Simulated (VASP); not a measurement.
**AcP: single point with PBEsol**

The system is AcP.

```
CELL_PARAMETERS angstrom
0.00000 3.62982 3.62982
3.62982 0.00000 3.62982
3.62982 3.62982 0.00000
ATOMIC_POSITIONS crystal
Ac 0.00000 0.00000 0.00000
P 0.25000 0.25000 0.25000
```

```yaml
Program: VASP 6.6.1
Task: single point
Functional: PBEsol
Potentials_or_basis: VASP PAW PBE potentials, release 64 (Ac, P)
Cutoff: 520 eV
k_mesh: 4 × 4 × 4
Occupations: gaussian, width 0.05 eV
Spin: no spin polarisation
Dipole_correction: no
Further_INCAR_settings: ALGO = Fast; EDIFF = 1e-06; NBANDS = 15
```

The pressure is -6.2 GPa. The band gap on the k mesh is 1.06 eV (least direct gap 1.53 eV).

Levels at points of the mesh, in eV from the valence-band top:
```
           k point  band 5  band 6  band 7  band 8  band 9  band 10  band 11  band 12
(0.00, 0.00, 0.00)   -8.13   -0.88   -0.88   -0.88    1.06     3.12     3.12     4.57
(0.50, 0.00, 0.00)   -7.70   -1.15   -0.58   -0.58    2.79     3.25     3.37     3.37
(0.50, 0.50, 0.00)   -7.55   -1.67   -0.01   -0.01    1.58     2.79     4.13     4.13
```

It took 58 s on 1 thread of AMD EPYC 7R43 64-Core Processor (Zen 3), with other jobs on the host, peak memory 0.2 GiB.

Caveat: the cell stands under tension; the PAW data sets were made with another functional, which shifts forces and pressure a little; spin-orbit coupling is left out, which moves the levels of the heavy elements. A k mesh can miss the band edges.
